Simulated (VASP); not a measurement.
Here is a VASP 6.6.1 calculation.

File INCAR:

```
SYSTEM = SiO2
  ALGO = Normal
  EDIFF = 1E-7
  EDIFFG = -0.002
  ENCUT = 600
  GGA = PE
  GGA_COMPAT = .FALSE.
  IBRION = 2
  ISIF = 3
  ISMEAR = 0
  LASPH = .TRUE.
  LCHARG = .FALSE.
  LREAL = .FALSE.
  LWAVE = .FALSE.
  NELM = 120
  NELMIN = 4
  NSW = 100
  PREC = Accurate
  SIGMA = 0.02
```

File KPOINTS:

```
k-points
0
G
  6 6 8
  0 0 0
```

POSCAR

```
SiO2
1.0
    4.2324967003      0.0000000000      0.0000000000
    0.0000000000      4.2324967003      0.0000000000
    0.0000000000      0.0000000000      2.6916670314
Si O
2 4
Direct
    0.0000000000      0.0000000000      0.0000000000
    0.5000000000      0.5000000000      0.5000000000
    0.3069928202      0.3069928202      0.0000000000
    0.6930071798      0.6930071798      0.0000000000
    0.1930071798      0.8069928202      0.5000000000
    0.8069928202      0.1930071798      0.5000000000
```

Potentials or basis: VASP PAW PBE potentials, release 64 (Si, O).

The run is started by

```console
$ cat potpaw_PBE.64/Si/POTCAR potpaw_PBE.64/O/POTCAR > POTCAR
$ mpirun -np 1 vasp_std > vasp.out
```

(1) What does it give for the relaxed cell?

(2) What does it give for the space group after relaxing (to 0.1 Å)?

Results:

(1) a = 4.231 Å, b = 4.231 Å, c = 2.693 Å, α = 90.00°, β = 90.00°, γ = 90.00°.

(2) P4_2/mnm (No. 136).

The PBE cell relaxation behind this (6 atoms in its input) needed 3.3 min of wall time on one MPI rank of Intel Xeon 8481C. The host was shared with other jobs, which can slow a run.
